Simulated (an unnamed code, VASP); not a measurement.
Two plane-wave programs on C

Contents of INCAR:

```
SYSTEM = C
PREC     = Accurate       ! precision mode
ENCUT    = 1300           ! plane-wave cutoff, eV
EDIFF    = 1E-6           ! SCF threshold, eV
ISMEAR   = 0              ! smearing method
SIGMA    = 0.05           ! smearing width, eV
LREAL    = .FALSE.        ! projectors in reciprocal space
LASPH    = .TRUE.         ! aspherical terms in the spheres
NELM     = 120            ! most SCF steps
ALGO     = Normal         ! electronic algorithm
ISIF     = 2              ! what is computed and relaxed
LWAVE    = .FALSE.        ! write WAVECAR
LCHARG   = .FALSE.        ! write CHGCAR
NBANDS   = 31             ! bands
GGA_COMPAT= .FALSE.
```

Contents of KPOINTS:

```
regular mesh
0
G
  10 10 3
  0 0 0
```

File POSCAR:

```
C
1.0
   -2.4912907516      0.0000000000      0.0000000000
   -1.2456453758     -2.1575210791      0.0000000000
    0.9343585964      0.5394521871     10.2538776052
C
10
Direct
   -0.0479986137     -0.0479986137      0.8741556576
    0.9147685937      0.9147685937      0.7252443424
    0.0982175969      0.0982175969      0.1257869493
    0.8518523831      0.8518523831      0.4736130507
    0.1354750739      0.1354750739      0.2747969895
    0.8145949061      0.8145949061      0.3246030105
    0.2978709091      0.2978709091      0.9242937306
    0.5688990709      0.5688990709      0.6751062694
    0.4190189238      0.4190189238      0.0756656066
    0.5310510562      0.5310510562      0.5237343934
```

Input for the unnamed code:

```yaml
crystal:
  lattice:
    - [-2.4912907516, 0.0, 0.0]
    - [-1.2456453758, -2.1575210791, 0.0]
    - [0.9343585964, 0.5394521871, 10.2538776052]
  atoms:
    - { symbol: C, position: [-0.0479986137, -0.0479986137, 0.8741556576] }
    - { symbol: C, position: [0.9147685937, 0.9147685937, 0.7252443424] }
    - { symbol: C, position: [0.0982175969, 0.0982175969, 0.1257869493] }
    - { symbol: C, position: [0.8518523831, 0.8518523831, 0.4736130507] }
    - { symbol: C, position: [0.1354750739, 0.1354750739, 0.2747969895] }
    - { symbol: C, position: [0.8145949061, 0.8145949061, 0.3246030105] }
    - { symbol: C, position: [0.2978709091, 0.2978709091, 0.9242937306] }
    - { symbol: C, position: [0.5688990709, 0.5688990709, 0.6751062694] }
    - { symbol: C, position: [0.4190189238, 0.4190189238, 0.0756656066] }
    - { symbol: C, position: [0.5310510562, 0.5310510562, 0.5237343934] }
basis:
  ecutwfc: 420
kpoints:
  mp_grid: { grid: [10, 10, 3] }
hamiltonian:
  xc: lda
scf:
  occupations: { method: gaussian, width: 0.05 }
output:
  forces: true
  stress: true
  eigenvalues: true
```

Alike in both runs: task single point; functional LDA; k mesh 10 × 10 × 3; occupations gaussian, width 0.05 eV; no spin polarisation.

|  | VASP | unnamed code |
| --- | --- | --- |
| version | VASP 6.6.1 | unnamed code |
| potentials or method | VASP PAW LDA potentials, release 64 (C_h) | scalar-relativistic, plane waves, PAW |
| plane-wave cutoff (eV) | 1300 | 420 |
| valence electrons in the cell | 40 | 40 |

```csv
,VASP,unnamed code,unnamed code less VASP
gap on the k mesh at the Fermi level (eV),4.11,4.11,+0.003
least direct gap on the mesh (eV),5.05,5.05,-0.001
pressure (GPa),0.8,-0.1,-0.91
"traceless stress, the component that is largest in VASP (GPa)",13.71,13.72,+0.015
rms of the force components (eV/Å),0.629,0.630,+0.0017
```

LDA's correlation is that of Perdew and Zunger in VASP and of Perdew and Wang (1992) in the unnamed code. Atom by atom the forces differ by 0.002 eV/Å (rms over components).

Cost of the runs:

- unnamed code: 3.8 s of wall time on 2 threads of an Intel Xeon Platinum 8259CL (Skylake/Cascade Lake), started by `dft run input.yaml --threads 2 --pin off --max-ram 5120MiB --backend cpu --events-out ev --progress --plain --runs-dir out`.

Each run was timed once on a shared host, so it is rough. A time includes anything else that the run computed. The unnamed code was a development build.
